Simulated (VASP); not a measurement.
# Ti in VASP: single point with PBE+D3(BJ)

Aim: the single point of Ti with PBE+D3(BJ).

All numbers are computed with VASP 6.6.1; they aren't measurements. Logs are shortened: lines on timing, memory, paths and dates and some standing lists are left out, and cuts for length are marked.

## Step 1: The cell of the first run

The cell holds a slab with vacuum, 3 atoms: a = 2.894 Å, b = 2.894 Å, c = 28.477 Å, α = 90.00°, β = 90.00°, γ = 120.00°.

## Step 2: Single point, PBE+D3(BJ)

File INCAR:

```
SYSTEM = Ti
PREC = Accurate
ENCUT = 400
EDIFF = 1E-6
ISMEAR = 1
SIGMA = 0.1
LREAL = .False.
LASPH = .True.
NELM = 120
ALGO = Normal
ISIF = 2
LWAVE = .False.
LCHARG = .True.
LDIPOL = .True.
IDIPOL = 3
DIPOL = 0.5 0.5 0.325
GGA = PE
IVDW = 12
LELF = .True.
LVHAR = .True.
LVACPOTAV = .True.
NBANDS = 25
GGA_COMPAT = .False.
NELMDL = -8
```

File KPOINTS:

```
Automatic mesh
0
Gamma
  15 15 1
  0 0 0
```

File POSCAR:

```
Ti
1.0
    2.8939869520      0.0000000000      0.0000000000
   -1.4469934760      2.5062662187      0.0000000000
    0.0000000000      0.0000000000     28.4769216780
Ti
3
Direct
    0.6666666667      0.3333333333      0.2458130861
    0.3333333333      0.6666666667      0.3221370146
    0.6666666667      0.3333333333      0.4061186656
```

Potentials or basis: VASP PAW PBE potentials, release 64 (Ti_sv).

Command:

```
$ cat potpaw_PBE.64/Ti_sv/POTCAR > POTCAR
$ mpirun -np 1 vasp_std > vasp.out
```

OUTCAR:

```text
SYSTEM = Ti
   PREC = Accurate
   ENCUT = 400
   EDIFF = 1E-6
   ISMEAR = 1
   LREAL = .False.
   LASPH = .True.
   NELM = 120
   ISIF = 2
   GGA = PE
   IVDW = 12
   NELMDL = -8
 IVDW          = 12

 ion  position               nearest neighbor table
   1  0.667  0.333  0.246-   2 2.74   2 2.74   2 2.74
   2  0.333  0.667  0.322-   1 2.74   1 2.74   1 2.74   3 2.92   3 2.92   3 2.92
   3  0.667  0.333  0.406-   2 2.92   2 2.92   2 2.92

  LATTYP: Found a hexagonal cell.
 ALAT       =     2.8939869520
 C/A-ratio  =     9.8400311233

  Lattice vectors:

 A1 = (   2.8939869520,   0.0000000000,   0.0000000000)
 A2 = (  -1.4469934760,   2.5062662187,   0.0000000000)
 A3 = (   0.0000000000,   0.0000000000,  28.4769216780)

Analysis of symmetry for initial positions (statically):
=====================================================================
 Subroutine PRICEL returns:
 Original cell was already a primitive cell.

 Routine SETGRP: Setting up the symmetry group for a
 hexagonal supercell.

 Subroutine GETGRP returns: Found  6 space group operations
 (whereof  6 operations were pure point group operations)
 out of a pool of 24 trial point group operations.

The static configuration has the point symmetry C_3v.

Analysis of symmetry for dynamics (positions and initial velocities):
=====================================================================
 Subroutine PRICEL returns:
 Original cell was already a primitive cell.

 Routine SETGRP: Setting up the symmetry group for a
 hexagonal supercell.

 Subroutine GETGRP returns: Found  6 space group operations
 (whereof  6 operations were pure point group operations)
 out of a pool of 24 trial point group operations.

The dynamic configuration has the point symmetry C_3v.

 Subroutine INISYM returns: Found  6 space group operations
 (whereof  6 operations are pure point group operations),
 and found     1 'primitive' translations

----------------------------------------------------------------------------------------

                                     Primitive cell

  volume of cell :     206.5460

  direct lattice vectors                    reciprocal lattice vectors
     2.893986952  0.000000000  0.000000000     0.345544060  0.199499956  0.000000000
    -1.446993476  2.506266219  0.000000000     0.000000000  0.398999912  0.000000000
     0.000000000  0.000000000 28.476921678     0.000000000  0.000000000  0.035116155

  length of vectors
     2.893986952  2.893986952 28.476921678     0.398999912  0.398999912  0.035116155
[... 88 lines left out ...]
   NFREE  =      0    steps in history (QN), initial steepest desc. (CG)
   ISIF   =      2    stress and relaxation
   ISYM   =      2    0-nonsym 1-usesym 2-fastsym
   POTIM  = 0.5000    time-step for ionic-motion
   TEBEG  =    0.0;   TEEND  =   0.0 temperature during run
   PSTRESS=    0.0 pullay stress
   NELECT =      36.0000    total number of electrons
   NUPDOWN=      -1.0000    fix difference up-down
   EMIN   =  10.00;   EMAX   =-10.00  energy-range for DOS
   EFERMI =   0.00;   METHOD = LEGACY
   ISMEAR =     1;   SIGMA  =   0.10  broadening in eV -4-tet -1-fermi 0-gaus
   EFERMI_NEDOS =   21; number of points for ismear=-14 and -15
   IALGO  =     38    algorithm
   IMIX   =      4    mixing-type and parameters
     AMIX     =   0.40;   BMIX     =  1.00
     AMIX_MAG =   1.60;   BMIX_MAG =  1.00
  volume/ion in A,a.u.               =      68.85       464.61
  Fermi-wavevector in a.u.,A,eV,Ry     =   0.914471  1.728100 11.377977  0.836258
  Thomas-Fermi vector in A             =   2.039102
   LORBIT       =      0    0 simple, 1 ext, 2 COOP (PROOUT), +10 PAW based schemes
   GGA     = PE    functional components
   LHFCALC =     F    Hartree Fock is set to
   AEXX    =    0.0000 exact exchange contribution
   IVDW    =    12    specifies the selected vdW correction
   LEPSILON=     F    determine dielectric tensor
   LRPA    =     F    only Hartree local field effects (RPA)
 non-spin polarized calculation
 Methfessel and Paxton  Order N= 1 SIGMA  =   0.10
  energy-cutoff  :      400.00
  volume of cell :      206.55
 maximum number of plane-waves:      3789
 NGX is ok and might be reduce to    20

 dipolmoment           0.000000      0.000000      0.005625 electrons x Angstroem

 number of electron      36.0000003 magnetization

 dipolmoment           0.000000      0.000000     -0.002650 electrons x Angstroem

 Free energy of the ion-electron system (eV)
  ---------------------------------------------------
  ext. energy  EPLUGINS =         0.00000000
  ---------------------------------------------------
  free energy    TOTEN  =       -21.60167605 eV

  energy without entropy =      -21.59748483  energy(sigma->0) =      -21.60027898

 E-fermi :  -1.1064     XC(G=0):  -3.5950

 val. band max:       -1.1293014617   @ k =   0.0667   0.0000   0.0000
 cond. band min:      -1.1017002554   @ k =   0.2667   0.0000   0.0000
 fundamental gap:      0.0276012063
 Fermi energy:        -1.1064281342

 k-point     1 :       0.0000    0.0000    0.0000
  band No.  band energies     occupation
      1     -57.9318      2.00000
      2     -57.8713      2.00000
      3     -57.6099      2.00000
      4     -34.4020      2.00000
      5     -34.2390      2.00000
      6     -33.8566      2.00000
[... 661 lines left out ...]
     24       1.5488      0.00000
     25       1.7161      0.00000

 [... further k-points ...]

------------------------ aborting loop because EDIFF is reached ----------------------------------------

 Edisp (eV)   -1.24193

 E8    (eV) :    -0.6169

  FORCE on cell =-STRESS in cart. coord.  units (eV):
  Direction    XX          YY          ZZ          XY          YZ          ZX
  --------------------------------------------------------------------------------------
  -------------------------------------------------------------------------------------
  Total      -1.90379    -1.90379    -1.26859     0.00000     0.00000    -0.00000
  in kB     -14.76767   -14.76767    -9.84042     0.00000     0.00000    -0.00000
  external pressure =      -13.13 kB  Pullay stress =        0.00 kB

 VOLUME and BASIS-vectors are now :
 -----------------------------------------------------------------------------
  energy-cutoff  :      400.00
  volume of cell :      206.55
      direct lattice vectors                 reciprocal lattice vectors
     2.893986952  0.000000000  0.000000000     0.345544060  0.199499956  0.000000000
    -1.446993476  2.506266219  0.000000000     0.000000000  0.398999912  0.000000000
     0.000000000  0.000000000 28.476921678     0.000000000  0.000000000  0.035116155

 POSITION                                       TOTAL-FORCE (eV/Angst)
 -----------------------------------------------------------------------------------
      1.44699      0.83542      7.00000        -0.000000      0.000000     -0.071591
     -0.00000      1.67084      9.17347         0.000000     -0.000000      0.536553
      1.44699      0.83542     11.56501        -0.000000     -0.000000     -0.464962
 -----------------------------------------------------------------------------------
    total drift:                                0.000000      0.000000      0.000507

  FREE ENERGIE OF THE ION-ELECTRON SYSTEM (eV)
  ---------------------------------------------------
  free  energy   TOTEN  =       -22.8436066239 eV

  energy  without entropy=      -22.8394154023  energy(sigma->0) =      -22.84220955

 vacuum level on the upper side and lower side of the slab         3.267         3.333
```

OSZICAR:

```text
N       E                     dE             d eps       ncg     rms          rms(c)
DAV:   1     0.298374819997E+03    0.29837E+03   -0.18848E+04  1838   0.112E+03
DAV:   2     0.213350911408E+02   -0.27704E+03   -0.27241E+03  1522   0.370E+02
DAV:   3    -0.191197232346E+02   -0.40455E+02   -0.39582E+02  2576   0.115E+02
[... 23 lines left out ...]
DAV:  27    -0.216016562773E+02   -0.20482E-04   -0.15877E-06  1101   0.577E-03    0.117E-03
DAV:  28    -0.216016675741E+02   -0.11297E-04   -0.57113E-07   971   0.475E-03    0.107E-03
DAV:  29    -0.216016729105E+02   -0.53365E-05   -0.22755E-07   839   0.338E-03    0.362E-04
DAV:  30    -0.216016755386E+02   -0.26281E-05   -0.11112E-07   814   0.168E-03    0.694E-04
DAV:  31    -0.216016760542E+02   -0.51559E-06   -0.34997E-08   750   0.170E-03
   1 F= -.22843607E+02 E0= -.22842210E+02  d E =-.419122E-02
```

It took 2.9 min on 1 thread of Intel Xeon 8481C, shared host; peak memory 0.3 GiB.

What came out:

* Free energy: -22.8436 eV
* Largest force: 0.537 eV/Å
* Band gap on the k mesh: zero (bands 18 and 19 overlap by 0.80 eV)
* Dispersion energy per atom: -0.414 eV

Forces in eV/Å, atoms in the order of the input:
```
Ti   0.000  0.000 -0.072
Ti   0.000  0.000  0.537
Ti   0.000  0.000 -0.465
```

The gap in the log of VASP goes by the Fermi energy; the results here count the filled bands.